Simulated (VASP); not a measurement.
# CdAg (Amm2) in VASP: a series of runs

CdAg is run at these levels: LDA; tasks: single point.

All numbers are computed with VASP 6.6.1; they aren't measurements. Logs are shortened: lines on timing, memory, paths and dates and some standing lists are left out, and cuts for length are marked.

## (1) The cell of the first run

It takes space group Amm2 (No. 38, orthorhombic). The conventional cell has a = 4.760 Å, b = 2.951 Å, c = 5.400 Å, α = 90.00°, β = 90.00°, γ = 90.00°. Cd (site symmetry mm2) has 6 Ag at 2.94 to 2.96 Å and 6 Cd at 2.95 to 3.08 Å within 3.9 Å. Ag (site symmetry mm2) has 6 Cd at 2.94 to 2.96 Å and 6 Ag at 2.95 to 3.08 Å within 3.9 Å.

## (2) Single point, LDA

The input, INCAR:

```
  PREC = Accurate
  ENCUT = 520
  EDIFF = 1E-6
  ISMEAR = 0
  SIGMA = 0.15
  LREAL = False
  LASPH = True
  NELM = 100
  ALGO = Normal
  ISIF = 2
  LWAVE = False
  LCHARG = False
  GGA = CA
  NBANDS = 18
```

The input, KPOINTS:

```
regular mesh
0
Gamma
  12 20 20
```

The input, POSCAR:

```
CdAg
1.0
    4.7595414700      0.0000000000      0.0000000000
    0.0000000000      1.4753951600      2.7002189100
    0.0000000000     -1.4753951600      2.7002189100
Cd Ag
1 1
Direct
    0.5000000000      0.6605584500      0.6605584500
    0.0000000000      0.3394415500      0.3394415500
```

Potentials or basis: VASP PAW LDA potentials, release 64 (Cd, Ag).

The run is started by

```sh
cat potpaw_LDA.64/Cd/POTCAR potpaw_LDA.64/Ag/POTCAR > POTCAR
mpirun -np 1 vasp_std > vasp.out
```

OUTCAR:

```text
PREC = Accurate
   ENCUT = 520
   EDIFF = 1E-6
   ISMEAR = 0
   LREAL = False
   LASPH = True
   NELM = 100
   ISIF = 2
   GGA = CA

 ion  position               nearest neighbor table
   1  0.500  0.661  0.661-   2 2.94   2 2.94   2 2.96   2 2.96   2 2.96   2 2.96
   2  0.000  0.339  0.339-   1 2.94   1 2.94   1 2.96   1 2.96   1 2.96   1 2.96

  LATTYP: Found a base centered orthorhombic cell.
 ALAT       =     2.9507903200
 B/A-ratio  =     1.8301665772
 C/A-ratio  =     1.6129717648

  Lattice vectors:

 A1 = (   0.0000000000,   1.4753951600,  -2.7002189100)
 A2 = (   0.0000000000,   1.4753951600,   2.7002189100)
 A3 = (   4.7595414700,   0.0000000000,   0.0000000000)

Analysis of symmetry for initial positions (statically):
=====================================================================
 Subroutine PRICEL returns:
 Original cell was already a primitive cell.

 Routine SETGRP: Setting up the symmetry group for a
 base centered orthorhombic supercell.

 Subroutine GETGRP returns: Found  4 space group operations
 (whereof  4 operations were pure point group operations)
 out of a pool of  8 trial point group operations.

The static configuration has the point symmetry C_2v.

Analysis of symmetry for dynamics (positions and initial velocities):
=====================================================================
 Subroutine PRICEL returns:
 Original cell was already a primitive cell.

 Routine SETGRP: Setting up the symmetry group for a
 base centered orthorhombic supercell.

 Subroutine GETGRP returns: Found  4 space group operations
 (whereof  4 operations were pure point group operations)
 out of a pool of  8 trial point group operations.

The dynamic configuration has the point symmetry C_2v.

 Subroutine INISYM returns: Found  4 space group operations
 (whereof  4 operations are pure point group operations),
 and found     1 'primitive' translations

----------------------------------------------------------------------------------------

                                     Primitive cell

  volume of cell :      37.9230

  direct lattice vectors                    reciprocal lattice vectors
     4.759541470  0.000000000  0.000000000     0.210104273  0.000000000  0.000000000
     0.000000000  1.475395160  2.700218910     0.000000000  0.338892260  0.185170172
     0.000000000 -1.475395160  2.700218910     0.000000000 -0.338892260  0.185170172

  length of vectors
     4.759541470  3.077007156  3.077007156     0.210104273  0.386181248  0.386181248

  position of ions in fractional coordinates (direct lattice)
     0.500000000  0.660558450  0.660558450
     0.000000000  0.339441550  0.339441550
[... 79 lines left out ...]
   EDIFFG = 0.1E-04   stopping-criterion for IOM
   NSW    =      0    number of steps for IOM
   IBRION =     -1    ionic relax: 0-MD 1-quasi-New 2-CG
   NFREE  =      0    steps in history (QN), initial steepest desc. (CG)
   ISIF   =      2    stress and relaxation
   ISYM   =      2    0-nonsym 1-usesym 2-fastsym
   POTIM  = 0.5000    time-step for ionic-motion
   TEBEG  =    0.0;   TEEND  =   0.0 temperature during run
   PSTRESS=    0.0 pullay stress
   NELECT =      23.0000    total number of electrons
   NUPDOWN=      -1.0000    fix difference up-down
   EMIN   =  10.00;   EMAX   =-10.00  energy-range for DOS
   EFERMI =   0.00;   METHOD = LEGACY
   ISMEAR =     0;   SIGMA  =   0.15  broadening in eV -4-tet -1-fermi 0-gaus
   EFERMI_NEDOS =   21; number of points for ismear=-14 and -15
   IALGO  =     38    algorithm
   IMIX   =      4    mixing-type and parameters
     AMIX     =   0.40;   BMIX     =  1.00
     AMIX_MAG =   1.60;   BMIX_MAG =  1.00
  volume/ion in A,a.u.               =      18.96       127.96
  Fermi-wavevector in a.u.,A,eV,Ry     =   1.385745  2.618678 26.127118  1.920289
  Thomas-Fermi vector in A             =   2.510126
   LORBIT       =      0    0 simple, 1 ext, 2 COOP (PROOUT), +10 PAW based schemes
   GGA     = CA    functional components
   LHFCALC =     F    Hartree Fock is set to
   AEXX    =    0.0000 exact exchange contribution
   IVDW    =     0    specifies the selected vdW correction
   LEPSILON=     F    determine dielectric tensor
   LRPA    =     F    only Hartree local field effects (RPA)
 non-spin polarized calculation
 Gauss-broadening in eV      SIGMA  =   0.15
  energy-cutoff  :      520.00
  volume of cell :       37.92
 maximum number of plane-waves:      1041
 NGX is ok and might be reduce to    36
   NGX = 17   NGY = 11   NGZ = 11

 number of electron      23.0000006 magnetization

 Free energy of the ion-electron system (eV)
  ---------------------------------------------------
  ext. energy  EPLUGINS =         0.00000000
  ---------------------------------------------------
  free energy    TOTEN  =        -5.35095802 eV

  energy without entropy =       -5.34347787  energy(sigma->0) =       -5.34721795

 E-fermi :   5.2392     XC(G=0): -12.0348

 val. band max:        5.2381647944   @ k =   0.4167   0.5000   0.1000
 cond. band min:       5.2433701984   @ k =   0.1667   0.3000   0.3000
 fundamental gap:      0.0052054040
 Fermi energy:         5.2391628529

 k-point     1 :       0.0000    0.0000    0.0000
  band No.  band energies     occupation
      1      -4.2724      2.00000
      2      -3.9045      2.00000
      3      -3.6312      2.00000
      4      -3.3436      2.00000
      5      -3.2547      2.00000
      6      -3.1720      2.00000
[... 481 lines left out ...]
      5      -3.2745      2.00000
      6      -2.5979      2.00000
[... 10 lines left out ...]
     17      20.2393      0.00000
     18      21.0902      0.00000

 [... further k-points ...]

------------------------ aborting loop because EDIFF is reached ----------------------------------------

  FORCE on cell =-STRESS in cart. coord.  units (eV):
  Direction    XX          YY          ZZ          XY          YZ          ZX
  --------------------------------------------------------------------------------------
  -------------------------------------------------------------------------------------
  Total       -1.7345197     -1.2961366     -1.6852754      0.0000000      0.0000000      0.0000000
  in kB      -73.2803238    -54.7594291    -71.1998408      0.0000000      0.0000000      0.0000000
  external PRESSURE =     -66.4131979 kB  Pullay stress =       0.0000000 kB

 VOLUME and BASIS-vectors are now :
 -----------------------------------------------------------------------------
  energy-cutoff  :      520.00
  volume of cell :       37.92
      direct lattice vectors                 reciprocal lattice vectors
     4.759541470  0.000000000  0.000000000     0.210104273  0.000000000  0.000000000
     0.000000000  1.475395160  2.700218910     0.000000000  0.338892260  0.185170172
     0.000000000 -1.475395160  2.700218910     0.000000000 -0.338892260  0.185170172

 POSITION                                       TOTAL-FORCE (eV/Angst)
 -----------------------------------------------------------------------------------
      2.37977      0.00000      3.56730         0.000000      0.000000      0.019672
      0.00000      0.00000      1.83313         0.000000      0.000000     -0.019672
 -----------------------------------------------------------------------------------
    total drift:                                0.000000     -0.000000     -0.000337

  FREE ENERGIE OF THE ION-ELECTRON SYSTEM (eV)
  ---------------------------------------------------
  free  energy   TOTEN  =        -5.3509580242 eV

  energy  without entropy=       -5.3434778669  energy(sigma->0) =       -5.34721795
```

Run time: 1.9 min. Hardware: 1 thread of Intel Xeon 6975P-C (Granite Rapids), shared host; peak memory 0.6 GiB.

What came out:

| Property | Result |
| --- | --- |
| Free energy | -5.3510 eV |
| Pressure | -6.6 GPa |
| Largest force | 0.020 eV/Å |
| Band gap on the k mesh | zero (an odd number of electrons rules out a gap without spin polarisation) |

Forces in eV/Å, atoms in the order of the input:
```
Cd   0.000  0.000  0.020
Ag   0.000  0.000 -0.020
```

Stress tensor (GPa, compression positive):
```
-7.33  0.00  0.00
 0.00 -5.48  0.00
 0.00  0.00 -7.12
```

Caveat: the cell stands under tension.

## (3) Single point, LDA

The input, INCAR:

```
SYSTEM = CdAg
PREC = Accurate
ENCUT = 520
EDIFF = 1E-6
ISMEAR = 0
SIGMA = 0.15
LREAL = .FALSE.
LASPH = .TRUE.
NELM = 100
ALGO = Normal
ISIF = 2
LWAVE = .FALSE.
LCHARG = .TRUE.
GGA = CA
LELF = .TRUE.
LVHAR = .TRUE.
NBANDS = 18
```

The input, KPOINTS:

```
regular mesh
0
G
  10 18 18
  0 0 0
```

POSCAR is that of step 2.

Potentials or basis: VASP PAW LDA potentials, release 64 (Cd, Ag).

The run is started by

```sh
cat potpaw_LDA.64/Cd/POTCAR potpaw_LDA.64/Ag/POTCAR > POTCAR
mpirun -np 1 vasp_std > vasp.out
```

It took 82 s on 1 thread of Intel Xeon 6975P-C (Granite Rapids), shared host; peak memory 0.46 GiB.

It converged, with:

```yaml
Free_energy: -5.3510 eV
Pressure: -6.6 GPa
Largest_force: 0.020 eV/Å
Band_gap_on_the_k_mesh: zero (an odd number of electrons rules out a gap without spin polarisation)
```

Forces on the atoms (eV/Å):
```
Cd   0.000  0.000  0.020
Ag   0.000  0.000 -0.020
```

Stress tensor (GPa, compression positive):
```
-7.36  0.00  0.00
 0.00 -5.57  0.00
 0.00  0.00 -6.98
```

Levels at points of the mesh, in eV from the Fermi level:
```csv
k point,band 9,band 10,band 11,band 12,band 13,band 14,band 15,band 16
"(0.00, 0.00, 0.00)",-4.50,-4.00,-3.93,-1.32,1.55,13.01,15.02,15.21
"(0.50, 0.00, 0.00)",-4.80,-4.44,-4.04,-3.94,9.24,9.68,13.77,14.43
"(0.00, 0.50, 0.00)",-4.12,-3.35,-1.77,-0.44,5.15,5.19,7.21,7.60
"(0.50, 0.50, 0.00)",-4.10,-3.33,-1.16,0.02,1.39,2.87,9.72,10.98
"(0.00, 0.50, 0.50)",-4.01,-3.39,-2.21,-0.93,4.88,4.98,6.47,7.64
"(0.50, 0.50, 0.50)",-4.08,-3.39,-1.60,-0.48,0.89,2.30,11.13,12.02
```

Caveat: the cell stands under tension.

The gap in the log of VASP goes by the Fermi energy; the results here count the filled bands.